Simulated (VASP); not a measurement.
# SnO2 in VASP: notebook

SnO2 is run at these levels: PBE; tasks: single point.

Everything below comes from runs of VASP 6.6.1. Logs are shortened: lines on timing, memory, paths and dates and some standing lists are left out, and cuts for length are marked.

### Step 1. The cell of the first run

The typed cell holds 6 atoms: a = 4.715 Å, b = 4.715 Å, c = 3.389 Å, α = 90.00°, β = 90.00°, γ = 90.00°.

### Step 2. Single point, PBE

Contents of INCAR:

```
SYSTEM = SnO2
ALGO = Normal
EDIFF = 1E-7
ENCUT = 520
GGA = PE
ISIF = 2
ISMEAR = 0
LASPH = .TRUE.
LCHARG = .TRUE.
LELF = .TRUE.
LREAL = .FALSE.
LVHAR = .TRUE.
LWAVE = .FALSE.
NBANDS = 35
NELM = 100
PREC = Accurate
SIGMA = 0.05
```

Contents of KPOINTS:

```
k-points
0
G
  6 6 8
  0 0 0
```

Contents of POSCAR:

```
SnO2
1.0
    4.7150643165      0.0000000000      0.0000000000
    0.0000000000      4.7150776811      0.0000000000
    0.0000000000      0.0000000000      3.3891114669
Sn O
2 4
Direct
    0.5000000000      0.5000000000      0.5000000000
    0.0000000000      0.0000000000      0.0000000000
    0.3065724414      0.3066303347      0.0000000000
    0.8065724414      0.1933696653      0.5000000000
    0.1934275586      0.8066303347      0.5000000000
    0.6934275586      0.6933696653      0.0000000000
```

Potentials or basis: VASP PAW PBE potentials, release 64 (Sn_d, O).

The run is started by

```sh
$ cat potpaw_PBE.64/Sn_d/POTCAR potpaw_PBE.64/O/POTCAR > POTCAR
$ mpirun -np 1 vasp_std > vasp.out
```

OUTCAR:

```text
SYSTEM = SnO2
   EDIFF = 1E-7
   ENCUT = 520
   GGA = PE
   ISIF = 2
   ISMEAR = 0
   LASPH = .TRUE.
   LREAL = .FALSE.
   NELM = 100
   PREC = Accurate

 ion  position               nearest neighbor table
   1  0.500  0.500  0.500-   4 2.04   5 2.04   3 2.13   6 2.13   3 2.13   6 2.13   2 3.74   2 3.74
                             2 3.74   2 3.74   2 3.74   2 3.74   2 3.74   2 3.74
   2  0.000  0.000  0.000-   3 2.04   6 2.04   5 2.13   4 2.13   4 2.13   5 2.13   1 3.74   1 3.74
                             1 3.74   1 3.74   1 3.74   1 3.74   1 3.74   1 3.74
   3  0.307  0.307  0.000-   2 2.04   1 2.13   1 2.13
   4  0.807  0.193  0.500-   1 2.04   2 2.13   2 2.13
   5  0.193  0.807  0.500-   1 2.04   2 2.13   2 2.13
   6  0.693  0.693  0.000-   2 2.04   1 2.13   1 2.13

  LATTYP: Found a simple tetragonal cell.
 ALAT       =     4.7150643165
 C/A-ratio  =     0.7187837195

  Lattice vectors:

 A1 = (   4.7150643165,   0.0000000000,   0.0000000000)
 A2 = (   0.0000000000,   4.7150776811,   0.0000000000)
 A3 = (   0.0000000000,   0.0000000000,   3.3891114669)

Analysis of symmetry for initial positions (statically):
=====================================================================
 Subroutine PRICEL returns:
 Original cell was already a primitive cell.

 Routine SETGRP: Setting up the symmetry group for a
 simple tetragonal supercell.

 Subroutine GETGRP returns: Found  8 space group operations
 (whereof  4 operations were pure point group operations)
 out of a pool of 16 trial point group operations.

The static configuration has the point symmetry C_2h.
 The point group associated with its full space group is D_2h.

Analysis of symmetry for dynamics (positions and initial velocities):
=====================================================================
 Subroutine PRICEL returns:
 Original cell was already a primitive cell.

 Routine SETGRP: Setting up the symmetry group for a
 simple tetragonal supercell.

 Subroutine GETGRP returns: Found  8 space group operations
 (whereof  4 operations were pure point group operations)
 out of a pool of 16 trial point group operations.

The dynamic configuration has the point symmetry C_2h.
 The point group associated with its full space group is D_2h.

 Subroutine INISYM returns: Found  8 space group operations
 (whereof  4 operations are pure point group operations),
 and found     1 'primitive' translations

----------------------------------------------------------------------------------------

                                     Primitive cell

  volume of cell :      75.3464
[... 96 lines left out ...]
   NELM   =    100;   NELMIN=  2; NELMDL= -5     # of ELM steps
   EDIFF  = 0.1E-06   stopping-criterion for ELM
   LREAL  =      F    real-space projection
   EDIFFG = 0.1E-05   stopping-criterion for IOM
   NSW    =      0    number of steps for IOM
   IBRION =     -1    ionic relax: 0-MD 1-quasi-New 2-CG
   NFREE  =      0    steps in history (QN), initial steepest desc. (CG)
   ISIF   =      2    stress and relaxation
   ISYM   =      2    0-nonsym 1-usesym 2-fastsym
   POTIM  = 0.5000    time-step for ionic-motion
   TEBEG  =    0.0;   TEEND  =   0.0 temperature during run
   PSTRESS=    0.0 pullay stress
   NELECT =      52.0000    total number of electrons
   NUPDOWN=      -1.0000    fix difference up-down
   EMIN   =  10.00;   EMAX   =-10.00  energy-range for DOS
   EFERMI =   0.00;   METHOD = LEGACY
   ISMEAR =     0;   SIGMA  =   0.05  broadening in eV -4-tet -1-fermi 0-gaus
   EFERMI_NEDOS =   21; number of points for ismear=-14 and -15
   IALGO  =     38    algorithm
   IMIX   =      4    mixing-type and parameters
     AMIX     =   0.40;   BMIX     =  1.00
     AMIX_MAG =   1.60;   BMIX_MAG =  1.00
  volume/ion in A,a.u.               =      12.56        84.74
  Fermi-wavevector in a.u.,A,eV,Ry     =   1.446733  2.733930 28.477504  2.093037
  Thomas-Fermi vector in A             =   2.564768
   LORBIT       =      0    0 simple, 1 ext, 2 COOP (PROOUT), +10 PAW based schemes
   GGA     = PE    functional components
   LHFCALC =     F    Hartree Fock is set to
   AEXX    =    0.0000 exact exchange contribution
   IVDW    =     0    specifies the selected vdW correction
   LEPSILON=     F    determine dielectric tensor
   LRPA    =     F    only Hartree local field effects (RPA)
 non-spin polarized calculation
 Gauss-broadening in eV      SIGMA  =   0.05
  energy-cutoff  :      520.00
  volume of cell :       75.35
 maximum number of plane-waves:      2056
   NGX = 17   NGY = 17   NGZ = 13

 number of electron      51.9999987 magnetization

 Free energy of the ion-electron system (eV)
  ---------------------------------------------------
  ext. energy  EPLUGINS =         0.00000000
  ---------------------------------------------------
  free energy    TOTEN  =       -37.17638278 eV

  energy without entropy =      -37.17638278  energy(sigma->0) =      -37.17638278

 E-fermi :   5.7899     XC(G=0): -11.0171

 val. band max:        5.5525564117   @ k =   0.0000   0.0000   0.0000
 cond. band min:       6.0286276114   @ k =   0.0000   0.0000   0.0000
 fundamental gap:      0.4760711997
 Fermi energy:         5.7898863518

 k-point     1 :       0.0000    0.0000    0.0000
  band No.  band energies     occupation
      1     -15.4476      2.00000
      2     -14.6966      2.00000
      3     -14.6323      2.00000
      4     -14.6253      2.00000
      5     -14.6004      2.00000
      6     -14.6004      2.00000
[... 901 lines left out ...]
     34      17.7073      0.00000
     35      17.9408      0.00000

 [... further k-points ...]
[... 5 lines left out ...]
  --------------------------------------------------------------------------------------
  -------------------------------------------------------------------------------------
  Total        1.4699214      1.4705630     -4.3151177      0.0000000      0.0000000      0.0000000
  in kB       31.2566456     31.2702882    -91.7573585      0.0000000      0.0000000      0.0000000
  external PRESSURE =      -9.7434749 kB  Pullay stress =       0.0000000 kB

 VOLUME and BASIS-vectors are now :
 -----------------------------------------------------------------------------
  energy-cutoff  :      520.00
  volume of cell :       75.35
      direct lattice vectors                 reciprocal lattice vectors
     4.715064317  0.000000000  0.000000000     0.212086184  0.000000000  0.000000000
     0.000000000  4.715077681  0.000000000     0.000000000  0.212085583  0.000000000
     0.000000000  0.000000000  3.389111467     0.000000000  0.000000000  0.295062588

 POSITION                                       TOTAL-FORCE (eV/Angst)
 -----------------------------------------------------------------------------------
      2.35753      2.35754      1.69456        -0.000000      0.000000      0.000000
      0.00000      0.00000      0.00000        -0.000000      0.000000      0.000000
      1.44551      1.44579      0.00000         0.098618      0.098421      0.000000
      3.80304      0.91175      1.69456         0.098618     -0.098421      0.000000
      0.91202      3.80332      1.69456        -0.098618      0.098421      0.000000
      3.26956      3.26929      0.00000        -0.098618     -0.098421     -0.000000
 -----------------------------------------------------------------------------------
    total drift:                                0.000000      0.000000     -0.000000

  FREE ENERGIE OF THE ION-ELECTRON SYSTEM (eV)
  ---------------------------------------------------
  free  energy   TOTEN  =       -37.1763827822 eV

  energy  without entropy=      -37.1763827822  energy(sigma->0) =      -37.17638278
```

stdout:

```text
POSCAR found type information on POSCAR SnO
 POSCAR found :  2 types and       6 ions
 scaLAPACK will be used
 LDA part: xc-table for (Slater+PW92), standard interpolation
 POSCAR, INCAR and KPOINTS ok, starting setup
 FFT: planning ... GRIDC
 FFT: planning ... GRID_SOFT
 FFT: planning ... GRID
 WAVECAR not read
 entering main loop
```

Run time: 85 s. Hardware: 1 thread of Intel Xeon 6975P-C (Granite Rapids), shared host; peak memory 0.29 GiB.

What came out:

| Quantity | Value |
| --- | --- |
| Free energy | -37.1764 eV |
| Pressure | -1.0 GPa |
| Largest force | 0.139 eV/Å |
| Band gap on the k mesh | 0.48 eV |

Forces in eV/Å, atoms in the order of the input:
```
Sn   0.000  0.000  0.000
Sn   0.000  0.000  0.000
O    0.099  0.098  0.000
O    0.099 -0.098  0.000
O   -0.099  0.098  0.000
O   -0.099 -0.098  0.000
```

Caveat: the stress differs along the axes, from -9 to 3 GPa; semilocal functionals underestimate gaps, and a narrow one can read as zero; spin-orbit coupling is left out, which moves the levels of the heavy elements.

### Step 3. Single point, PBE

Contents of INCAR:

```
SYSTEM = SnO2
PREC = Accurate
ENCUT = 520
EDIFF = 1E-6
ISMEAR = 0
SIGMA = 0.05
LREAL = .False.
LASPH = .True.
NELM = 60
ALGO = Normal
ISIF = 2
LWAVE = .False.
LCHARG = .True.
GGA = PE
LELF = .True.
LVHAR = .True.
NBANDS = 35
```

Contents of KPOINTS:

```
Automatic mesh
0
Gamma
  6 6 8
  0 0 0
```

POSCAR: that of step 2 with these lines changed.

```diff
@@ -2,5 +2,5 @@
 1.0
-    4.7150643165      0.0000000000      0.0000000000
-    0.0000000000      4.7150776811      0.0000000000
-    0.0000000000      0.0000000000      3.3891114669
+    4.9405222631      0.0000000000      0.0000000000
+    0.0000000000      4.9405362667      0.0000000000
+    0.0000000000      0.0000000000      3.0866914697
 Sn O
```

Potentials or basis: VASP PAW PBE potentials, release 64 (Sn_d, O).

The run is started by

```sh
$ cat potpaw_PBE.64/Sn_d/POTCAR potpaw_PBE.64/O/POTCAR > POTCAR
$ mpirun -np 1 vasp_std > vasp.out
```

OUTCAR:

```text
SYSTEM = SnO2
   PREC = Accurate
   ENCUT = 520
   EDIFF = 1E-6
   ISMEAR = 0
   LREAL = .False.
   LASPH = .True.
   NELM = 60
   ISIF = 2
   GGA = PE

 ion  position               nearest neighbor table
   1  0.500  0.500  0.500-   3 2.05   6 2.05   3 2.05   6 2.05   5 2.14   4 2.14
   2  0.000  0.000  0.000-   4 2.05   5 2.05   4 2.05   5 2.05   3 2.14   6 2.14
   3  0.307  0.307  0.000-   1 2.05   1 2.05   2 2.14
   4  0.807  0.193  0.500-   2 2.05   2 2.05   1 2.14
   5  0.193  0.807  0.500-   2 2.05   2 2.05   1 2.14
   6  0.693  0.693  0.000-   1 2.05   1 2.05   2 2.14

  LATTYP: Found a simple tetragonal cell.
 ALAT       =     4.9405222631
 C/A-ratio  =     0.6247702784

  Lattice vectors:

 A1 = (   4.9405222631,   0.0000000000,   0.0000000000)
 A2 = (   0.0000000000,   4.9405362667,   0.0000000000)
 A3 = (   0.0000000000,   0.0000000000,   3.0866914697)

Analysis of symmetry for initial positions (statically):
=====================================================================
 Subroutine PRICEL returns:
 Original cell was already a primitive cell.

 Routine SETGRP: Setting up the symmetry group for a
 simple tetragonal supercell.

 Subroutine GETGRP returns: Found  8 space group operations
 (whereof  4 operations were pure point group operations)
 out of a pool of 16 trial point group operations.

The static configuration has the point symmetry C_2h.
 The point group associated with its full space group is D_2h.

Analysis of symmetry for dynamics (positions and initial velocities):
=====================================================================
 Subroutine PRICEL returns:
 Original cell was already a primitive cell.

 Routine SETGRP: Setting up the symmetry group for a
 simple tetragonal supercell.

 Subroutine GETGRP returns: Found  8 space group operations
 (whereof  4 operations were pure point group operations)
 out of a pool of 16 trial point group operations.

The dynamic configuration has the point symmetry C_2h.
 The point group associated with its full space group is D_2h.

 Subroutine INISYM returns: Found  8 space group operations
 (whereof  4 operations are pure point group operations),
 and found     1 'primitive' translations

----------------------------------------------------------------------------------------

                                     Primitive cell

  volume of cell :      75.3425

  direct lattice vectors                    reciprocal lattice vectors
     4.940522263  0.000000000  0.000000000     0.202407751  0.000000000  0.000000000
     0.000000000  4.940536267  0.000000000     0.000000000  0.202407177  0.000000000
     0.000000000  0.000000000  3.086691470     0.000000000  0.000000000  0.323971479

  length of vectors
     4.940522263  4.940536267  3.086691470     0.202407751  0.202407177  0.323971479

  position of ions in fractional coordinates (direct lattice)
     0.500000000  0.500000000  0.500000000
     0.000000000  0.000000000  0.000000000
     0.306572441  0.306630335  0.000000000
     0.806572441  0.193369665  0.500000000
     0.193427559  0.806630335  0.500000000
     0.693427559  0.693369665  0.000000000

  ion indices of the primitive-cell ions
[... 26 lines left out ...]
  Shift w.r.t. Gamma in fractional coordinates (k-lattice)
     0.000000000  0.000000000  0.000000000

 Subroutine IBZKPT returns following result:
 ===========================================

 Found     80 irreducible k-points:

 Following reciprocal coordinates:
            Coordinates               Weight
  0.000000  0.000000  0.000000      1.000000
  0.166667  0.000000  0.000000      2.000000
  0.000000  0.166667  0.000000      2.000000
  0.333333  0.000000  0.000000      2.000000
  0.000000  0.333333  0.000000      2.000000
  0.500000  0.000000  0.000000      1.000000
[... 16 lines left out ...]
  0.000000  0.500000  0.125000      2.000000
  0.166667  0.166667  0.125000      8.000000
 [... further k-points ...]
   k-points           NKPTS =     80   k-points in BZ     NKDIM =     80   number of bands    NBANDS=     35
   number of dos      NEDOS =    301   number of ions     NIONS =      6
   total plane-waves  NPLWV =  38400
   dimension x,y,z NGX =    40 NGY =   40 NGZ =   24
   dimension x,y,z NGXF=    80 NGYF=   80 NGZF=   48
   ions per type =               2   4
   NGX,Y,Z   is equivalent  to a cutoff of  13.46, 13.46, 12.93 a.u.
   NGXF,Y,Z  is equivalent  to a cutoff of  26.92, 26.92, 25.85 a.u.
 SYSTEM =  SnO2
   PREC   = accura    normal or accurate (medium, high low for compatibility)
   ISTART =      0    job   : 0-new  1-cont  2-samecut
   ICHARG =      2    charge: 1-file 2-atom 10-const
   ISPIN  =      1    spin polarized calculation?
   LNONCOLLINEAR =      F non collinear calculations
   LSORBIT =      F    spin-orbit coupling
   LASPH  =      T    aspherical Exc in radial PAW
   ENCUT  =  520.0 eV  38.22 Ry    6.18 a.u.   9.19  9.19  5.74*2*pi/ulx,y,z
   NELM   =     60;   NELMIN=  2; NELMDL= -5     # of ELM steps
   EDIFF  = 0.1E-05   stopping-criterion for ELM
   LREAL  =      F    real-space projection
   EDIFFG = 0.1E-04   stopping-criterion for IOM
   NSW    =      0    number of steps for IOM
   IBRION =     -1    ionic relax: 0-MD 1-quasi-New 2-CG
   NFREE  =      0    steps in history (QN), initial steepest desc. (CG)
   ISIF   =      2    stress and relaxation
   ISYM   =      2    0-nonsym 1-usesym 2-fastsym
   POTIM  = 0.5000    time-step for ionic-motion
   TEBEG  =    0.0;   TEEND  =   0.0 temperature during run
   PSTRESS=    0.0 pullay stress
   NELECT =      52.0000    total number of electrons
   NUPDOWN=      -1.0000    fix difference up-down
   EMIN   =  10.00;   EMAX   =-10.00  energy-range for DOS
   EFERMI =   0.00;   METHOD = LEGACY
   ISMEAR =     0;   SIGMA  =   0.05  broadening in eV -4-tet -1-fermi 0-gaus
   EFERMI_NEDOS =   21; number of points for ismear=-14 and -15
   IALGO  =     38    algorithm
   IMIX   =      4    mixing-type and parameters
     AMIX     =   0.40;   BMIX     =  1.00
     AMIX_MAG =   1.60;   BMIX_MAG =  1.00
  volume/ion in A,a.u.               =      12.56        84.74
  Fermi-wavevector in a.u.,A,eV,Ry     =   1.446758  2.733976 28.478472  2.093109
  Thomas-Fermi vector in A             =   2.564790
   LORBIT       =      0    0 simple, 1 ext, 2 COOP (PROOUT), +10 PAW based schemes
   GGA     = PE    functional components
   LHFCALC =     F    Hartree Fock is set to
   AEXX    =    0.0000 exact exchange contribution
   IVDW    =     0    specifies the selected vdW correction
   LEPSILON=     F    determine dielectric tensor
   LRPA    =     F    only Hartree local field effects (RPA)
 non-spin polarized calculation
 Gauss-broadening in eV      SIGMA  =   0.05
  energy-cutoff  :      520.00
  volume of cell :       75.34
 maximum number of plane-waves:      2054
 NGX is ok and might be reduce to    40

 number of electron      52.0000008 magnetization

 Free energy of the ion-electron system (eV)
  ---------------------------------------------------
  ext. energy  EPLUGINS =         0.00000000
  ---------------------------------------------------
  free energy    TOTEN  =       -37.13146419 eV

  energy without entropy =      -37.13146419  energy(sigma->0) =      -37.13146419

 E-fermi :   5.7900     XC(G=0): -10.9494

 val. band max:        5.5006186691   @ k =   0.0000   0.0000   0.0000
 cond. band min:       6.4742697613   @ k =   0.0000   0.0000   0.0000
 fundamental gap:      0.9736510922
 Fermi energy:         5.7899806362

 k-point     1 :       0.0000    0.0000    0.0000
  band No.  band energies     occupation
      1     -15.5886      2.00000
      2     -15.0220      2.00000
      3     -14.6501      2.00000
      4     -14.6107      2.00000
      5     -14.6107      2.00000
      6     -14.5189      2.00000
[... 901 lines left out ...]
     34      17.1722      0.00000
     35      17.6155      0.00000

 [... further k-points ...]
[... 5 lines left out ...]
  --------------------------------------------------------------------------------------
  -------------------------------------------------------------------------------------
  Total       -0.4986905     -0.4975333      7.0923196      0.0000000      0.0000000      0.0000000
  in kB      -10.6047765    -10.5801679    150.8199192      0.0000000      0.0000000      0.0000000
  external PRESSURE =      43.2116583 kB  Pullay stress =       0.0000000 kB

 VOLUME and BASIS-vectors are now :
 -----------------------------------------------------------------------------
  energy-cutoff  :      520.00
  volume of cell :       75.34
      direct lattice vectors                 reciprocal lattice vectors
     4.940522263  0.000000000  0.000000000     0.202407751  0.000000000  0.000000000
     0.000000000  4.940536267  0.000000000     0.000000000  0.202407177  0.000000000
     0.000000000  0.000000000  3.086691470     0.000000000  0.000000000  0.323971479

 POSITION                                       TOTAL-FORCE (eV/Angst)
 -----------------------------------------------------------------------------------
      2.47026      2.47027      1.54335         0.000000     -0.000000      0.000000
      0.00000      0.00000      0.00000         0.000000     -0.000000      0.000000
      1.51463      1.51492      0.00000        -0.128778     -0.128943      0.000000
      3.98489      0.95535      1.54335        -0.128778      0.128943      0.000000
      0.95563      3.98519      1.54335         0.128778     -0.128943      0.000000
      3.42589      3.42562      0.00000         0.128778      0.128943      0.000000
 -----------------------------------------------------------------------------------
    total drift:                                0.000000      0.000000     -0.000000

  FREE ENERGIE OF THE ION-ELECTRON SYSTEM (eV)
  ---------------------------------------------------
  free  energy   TOTEN  =       -37.1314641881 eV

  energy  without entropy=      -37.1314641881  energy(sigma->0) =      -37.13146419
```

Wall time 83 s (1 thread of Intel Xeon 6975P-C (Granite Rapids), shared host); peak memory 0.29 GiB.

Results:

```yaml
Free_energy: -37.1315 eV
Pressure: 4.3 GPa
Largest_force: 0.182 eV/Å
Band_gap_on_the_k_mesh: 0.97 eV
```

Forces on the atoms (eV/Å):
```
Sn   0.000  0.000  0.000
Sn   0.000  0.000  0.000
O   -0.129 -0.129  0.000
O   -0.129  0.129  0.000
O    0.129 -0.129  0.000
O    0.129  0.129  0.000
```

Caveat: the stress differs along the axes, from -1 to 15 GPa; spin-orbit coupling is left out, which moves the levels of the heavy elements.
